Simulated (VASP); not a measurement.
# KV (Fd-3m) in VASP: single point with PBE

Aim: the single point of KV with PBE.

All numbers are computed with VASP 6.6.1; they aren't measurements. Logs are shortened: lines on timing, memory, paths and dates and some standing lists are left out, and cuts for length are marked.

### Step 1. The cell of the first run

It takes space group Fd-3m (No. 227, cubic). The conventional cell has a = 7.525 Å, b = 7.525 Å, c = 7.525 Å, α = 90.00°, β = 90.00°, γ = 90.00°. Within 4.3 Å of K (site symmetry -43m) lie 4 K at 3.26 Å and 10 V at 3.26 to 3.76 Å. Within 4.3 Å of V (site symmetry -43m) lie 10 K at 3.26 to 3.76 Å and 4 V at 3.26 Å.

### Step 2. Single point, PBE, collinear spin, ferromagnetic start

INCAR

```
ALGO = Normal
EDIFF = 1E-6
ENCUT = 500
GGA = PE
GGA_COMPAT = False
ISIF = 2
ISMEAR = 0
ISPIN = 2
LASPH = True
LCHARG = True
LELF = True
LMAXMIX = 4
LORBIT = 11
LREAL = False
LVHAR = True
LWAVE = False
MAGMOM = 0 0 2 2
NBANDS = 34
NELM = 200
PREC = Accurate
SIGMA = 0.1
```

KPOINTS

```
k-points
0
Gamma
  4 4 4
```

POSCAR

```
KV
1.0
    0.0000000000      3.7623649887      3.7623649887
    3.7623649887      0.0000000000      3.7623649887
    3.7623649887      3.7623649887      0.0000000000
K V
2 2
Direct
    0.5000000000      0.5000000000      0.5000000000
    0.7500000000      0.7500000000      0.7500000000
    0.0000000000      0.0000000000      0.0000000000
    0.2500000000      0.2500000000      0.2500000000
```

Potentials or basis: VASP PAW PBE potentials, release 64 (K_sv, V_sv).

Started as:

```console
> cat potpaw_PBE.64/K_sv/POTCAR potpaw_PBE.64/V_sv/POTCAR > POTCAR
> mpirun -np 1 vasp_std > vasp.out
```

OUTCAR:

```text
EDIFF = 1E-6
   ENCUT = 500
   GGA = PE
   ISIF = 2
   ISMEAR = 0
   ISPIN = 2
   LASPH = True
   LORBIT = 11
   LREAL = False
   NELM = 200
   PREC = Accurate

 ion  position               nearest neighbor table
   1  0.500  0.500  0.500-   4 3.26   4 3.26   4 3.26   2 3.26   4 3.26   2 3.26   2 3.26   2 3.26

   2  0.750  0.750  0.750-   1 3.26   1 3.26   1 3.26   1 3.26   3 3.26   3 3.26   3 3.26   3 3.26

   3  0.000  0.000  0.000-   2 3.26   2 3.26   2 3.26   2 3.26
   4  0.250  0.250  0.250-   1 3.26   1 3.26   1 3.26   1 3.26

  LATTYP: Found a face centered cubic cell.
 ALAT       =     7.5247299774

  Lattice vectors:

 A1 = (   0.0000000000,   3.7623649887,   3.7623649887)
 A2 = (   3.7623649887,   0.0000000000,   3.7623649887)
 A3 = (   3.7623649887,   3.7623649887,   0.0000000000)

Analysis of symmetry for initial positions (statically):
=====================================================================
 Subroutine PRICEL returns:
 Original cell was already a primitive cell.

 Routine SETGRP: Setting up the symmetry group for a
 face centered cubic supercell.

 Subroutine GETGRP returns: Found 48 space group operations
 (whereof 24 operations were pure point group operations)
 out of a pool of 48 trial point group operations.

The static configuration has the point symmetry T_d .
 The point group associated with its full space group is O_h .

Analysis of symmetry for dynamics (positions and initial velocities):
=====================================================================
 Subroutine PRICEL returns:
 Original cell was already a primitive cell.

 Routine SETGRP: Setting up the symmetry group for a
 face centered cubic supercell.

 Subroutine GETGRP returns: Found 48 space group operations
 (whereof 24 operations were pure point group operations)
 out of a pool of 48 trial point group operations.

The dynamic configuration has the point symmetry T_d .
 The point group associated with its full space group is O_h .

Analysis of structural, dynamic, and magnetic symmetry:
=====================================================================
 Subroutine PRICEL returns:
 Original cell was already a primitive cell.

 Routine SETGRP: Setting up the symmetry group for a
 face centered cubic supercell.

 Subroutine GETGRP returns: Found 48 space group operations
 (whereof 24 operations were pure point group operations)
 out of a pool of 48 trial point group operations.

The overall configuration has the point symmetry T_d .
 The point group associated with its full space group is O_h .

 Subroutine INISYM returns: Found 48 space group operations
 (whereof 24 operations are pure point group operations),
 and found     1 'primitive' translations

----------------------------------------------------------------------------------------

                                     Primitive cell

  volume of cell :     106.5155

  direct lattice vectors                    reciprocal lattice vectors
     0.000000000  3.762364989  3.762364989    -0.132895134  0.132895134  0.132895134
     3.762364989  0.000000000  3.762364989     0.132895134 -0.132895134  0.132895134
     3.762364989  3.762364989  0.000000000     0.132895134  0.132895134 -0.132895134

  length of vectors
     5.320787594  5.320787594  5.320787594     0.230181124  0.230181124  0.230181124

  position of ions in fractional coordinates (direct lattice)
     0.500000000  0.500000000  0.500000000
     0.750000000  0.750000000  0.750000000
     0.000000000  0.000000000  0.000000000
     0.250000000  0.250000000  0.250000000

  ion indices of the primitive-cell ions
   primitive index   ion index
                 1           1
                 2           2
                 3           3
                 4           4

----------------------------------------------------------------------------------------

 KPOINTS: k-points

Automatic generation of k-mesh.
 Grid dimensions read from file:
 generate k-points for:    4    4    4

 Generating k-lattice:

  Cartesian coordinates                     Fractional coordinates (reciprocal lattice)
    -0.033223784  0.033223784  0.033223784     0.250000000  0.000000000  0.000000000
     0.033223784 -0.033223784  0.033223784     0.000000000  0.250000000  0.000000000
     0.033223784  0.033223784 -0.033223784     0.000000000  0.000000000  0.250000000

  Length of vectors
     0.057545281  0.057545281  0.057545281

  Shift w.r.t. Gamma in fractional coordinates (k-lattice)
     0.000000000  0.000000000  0.000000000

 Subroutine IBZKPT returns following result:
 ===========================================

 Found      8 irreducible k-points:

 Following reciprocal coordinates:
            Coordinates               Weight
  0.000000  0.000000  0.000000      1.000000
  0.250000  0.000000  0.000000      8.000000
  0.500000  0.000000  0.000000      4.000000
  0.250000  0.250000  0.000000      6.000000
  0.500000  0.250000  0.000000     24.000000
 -0.250000  0.250000  0.000000     12.000000
  0.500000  0.500000  0.000000      3.000000
 -0.250000  0.500000  0.250000      6.000000
   k-points           NKPTS =      8   k-points in BZ     NKDIM =      8   number of bands    NBANDS=     34
   number of dos      NEDOS =    301   number of ions     NIONS =      4
   total plane-waves  NPLWV =  64000
   dimension x,y,z NGX =    40 NGY =   40 NGZ =   40
   dimension x,y,z NGXF=    80 NGYF=   80 NGZF=   80
   ions per type =               2   2
   NGX,Y,Z   is equivalent  to a cutoff of  12.50, 12.50, 12.50 a.u.
   NGXF,Y,Z  is equivalent  to a cutoff of  25.00, 25.00, 25.00 a.u.
 SYSTEM =  unknown system
   PREC   = accura    normal or accurate (medium, high low for compatibility)
   ISTART =      0    job   : 0-new  1-cont  2-samecut
   ICHARG =      2    charge: 1-file 2-atom 10-const
   ISPIN  =      2    spin polarized calculation?
   LNONCOLLINEAR =      F non collinear calculations
   LSORBIT =      F    spin-orbit coupling
   LASPH  =      T    aspherical Exc in radial PAW
   ENCUT  =  500.0 eV  36.75 Ry    6.06 a.u.   9.70  9.70  9.70*2*pi/ulx,y,z
   NELM   =    200;   NELMIN=  2; NELMDL= -5     # of ELM steps
   EDIFF  = 0.1E-05   stopping-criterion for ELM
   LREAL  =      F    real-space projection
   EDIFFG = 0.1E-04   stopping-criterion for IOM
   NSW    =      0    number of steps for IOM
   IBRION =     -1    ionic relax: 0-MD 1-quasi-New 2-CG
   NFREE  =      0    steps in history (QN), initial steepest desc. (CG)
   ISIF   =      2    stress and relaxation
   ISYM   =      2    0-nonsym 1-usesym 2-fastsym
   POTIM  = 0.5000    time-step for ionic-motion
   TEBEG  =    0.0;   TEEND  =   0.0 temperature during run
   PSTRESS=    0.0 pullay stress
   NELECT =      44.0000    total number of electrons
   NUPDOWN=      -1.0000    fix difference up-down
   EMIN   =  10.00;   EMAX   =-10.00  energy-range for DOS
   EFERMI =   0.00;   METHOD = LEGACY
   ISMEAR =     0;   SIGMA  =   0.10  broadening in eV -4-tet -1-fermi 0-gaus
   EFERMI_NEDOS =   21; number of points for ismear=-14 and -15
   IALGO  =     38    algorithm
   IMIX   =      4    mixing-type and parameters
     AMIX     =   0.40;   BMIX     =  1.00
     AMIX_MAG =   1.60;   BMIX_MAG =  1.00
  volume/ion in A,a.u.               =      26.63       179.70
  Fermi-wavevector in a.u.,A,eV,Ry     =   1.219237  2.304024 20.225589  1.486539
  Thomas-Fermi vector in A             =   2.354496
   LORBIT       =     11    0 simple, 1 ext, 2 COOP (PROOUT), +10 PAW based schemes
   GGA     = PE    functional components
   LHFCALC =     F    Hartree Fock is set to
   AEXX    =    0.0000 exact exchange contribution
   IVDW    =     0    specifies the selected vdW correction
   LEPSILON=     F    determine dielectric tensor
   LRPA    =     F    only Hartree local field effects (RPA)
 spin polarized calculation
 Gauss-broadening in eV      SIGMA  =   0.10
  energy-cutoff  :      500.00
  volume of cell :      106.52
 maximum number of plane-waves:      2733
 NGX is ok and might be reduce to    40

 number of electron      44.0000021 magnetization       8.4472539

 Free energy of the ion-electron system (eV)
  ---------------------------------------------------
  ext. energy  EPLUGINS =         0.00000000
  ---------------------------------------------------
  free energy    TOTEN  =       -13.81391700 eV

  energy without entropy =      -13.77623917  energy(sigma->0) =      -13.79507809

 E-fermi :   3.5558     XC(G=0):  -9.0530

 val. band max:        3.5099901859   @ k =  -0.2500   0.5000   0.2500
 cond. band min:       3.5586757534   @ k =   0.5000   0.0000   0.0000
 fundamental gap:      0.0486855675
 Fermi energy:         3.5557922694

 spin component 1

 k-point     1 :       0.0000    0.0000    0.0000
  band No.  band energies     occupation
      1     -61.4456      1.00000
      2     -61.4358      1.00000
      3     -35.3479      1.00000
      4     -35.3479      1.00000
      5     -35.3479      1.00000
      6     -35.3131      1.00000
[... 285 lines left out ...]
     33       8.0664      0.00000
     34       8.0664      0.00000
 Fermi energy:         3.5557922694

 spin component 2

 k-point     1 :       0.0000    0.0000    0.0000
  band No.  band energies     occupation
      1     -58.5457      1.00000
      2     -58.5352      1.00000
      3     -32.4717      1.00000
      4     -32.4717      1.00000
      5     -32.4717      1.00000
      6     -32.4341      1.00000
[... 285 lines left out ...]
     33       8.6293      0.00000
     34       8.6293      0.00000

------------------------ aborting loop because EDIFF is reached ----------------------------------------

  FORCE on cell =-STRESS in cart. coord.  units (eV):
  Direction    XX          YY          ZZ          XY          YZ          ZX
  --------------------------------------------------------------------------------------
  -------------------------------------------------------------------------------------
  Total        3.1708746      3.1708746      3.1708746      0.0000000      0.0000000     -0.0000000
  in kB       47.6954416     47.6954416     47.6954416      0.0000000      0.0000000     -0.0000000
  external PRESSURE =      47.6954416 kB  Pullay stress =       0.0000000 kB

 VOLUME and BASIS-vectors are now :
 -----------------------------------------------------------------------------
  energy-cutoff  :      500.00
  volume of cell :      106.52
      direct lattice vectors                 reciprocal lattice vectors
     0.000000000  3.762364989  3.762364989    -0.132895134  0.132895134  0.132895134
     3.762364989  0.000000000  3.762364989     0.132895134 -0.132895134  0.132895134
     3.762364989  3.762364989  0.000000000     0.132895134  0.132895134 -0.132895134

 POSITION                                       TOTAL-FORCE (eV/Angst)
 -----------------------------------------------------------------------------------
      3.76236      3.76236      3.76236        -0.000000      0.000000     -0.000000
      5.64355      5.64355      5.64355         0.000000      0.000000      0.000000
      0.00000      0.00000      0.00000         0.000000      0.000000      0.000000
      1.88118      1.88118      1.88118        -0.000000     -0.000000     -0.000000
 -----------------------------------------------------------------------------------
    total drift:                               -0.000000      0.000000      0.000000

  FREE ENERGIE OF THE ION-ELECTRON SYSTEM (eV)
  ---------------------------------------------------
  free  energy   TOTEN  =       -13.8139170036 eV

  energy  without entropy=      -13.7762391713  energy(sigma->0) =      -13.79507809

 total charge

# of ion       s       p       d       tot
------------------------------------------
    1        1.988   5.570   0.069   7.627
    2        1.988   5.570   0.069   7.627
    3        2.282   6.043   3.019  11.344
    4        2.282   6.043   3.019  11.344
--------------------------------------------------
tot          8.541  23.227   6.176  37.943

 magnetization (x)

# of ion       s       p       d       tot
------------------------------------------
    1        0.011   0.031   0.032   0.074
    2        0.011   0.031   0.032   0.074
    3        0.031   0.060   2.928   3.018
    4        0.031   0.060   2.928   3.018
--------------------------------------------------
tot          0.083   0.181   5.920   6.184
```

It took 2.1 min on 1 thread of Intel Xeon (Emerald Rapids), shared host; peak memory 0.29 GiB.

Results:

* Free energy: -13.8139 eV
* Pressure: 4.8 GPa
* Net moment: 8.45 μB per cell
* Site moments: K +0.07; V +3.02 μB
* Valence electrons inside the program's atomic spheres: K 7.63; V 11.34

Levels at points of the mesh, in eV from the Fermi level:
Spin up:
```tsv
k point	band 24	band 25	band 26	band 27	band 28	band 29
(0.00, 0.00, 0.00)	-0.76	-0.76	0.07	0.07	2.27	2.27
(0.50, 0.00, 0.00)	-0.61	-0.61	-0.18	-0.18	0.00	1.15
(0.50, 0.50, 0.00)	-0.72	-0.06	-0.06	0.22	0.22	0.65
```
Spin down:
```tsv
k point	band 16	band 17	band 18	band 19	band 20	band 21
(0.00, 0.00, 0.00)	-14.59	-3.61	0.40	0.40	1.01	1.01
(0.50, 0.00, 0.00)	-14.53	-1.73	-1.07	0.91	0.91	1.05
(0.50, 0.50, 0.00)	-14.46	-1.15	-1.15	0.18	0.18	1.24
```

Caveat: the k points lie up to 0.36 Å⁻¹ apart.
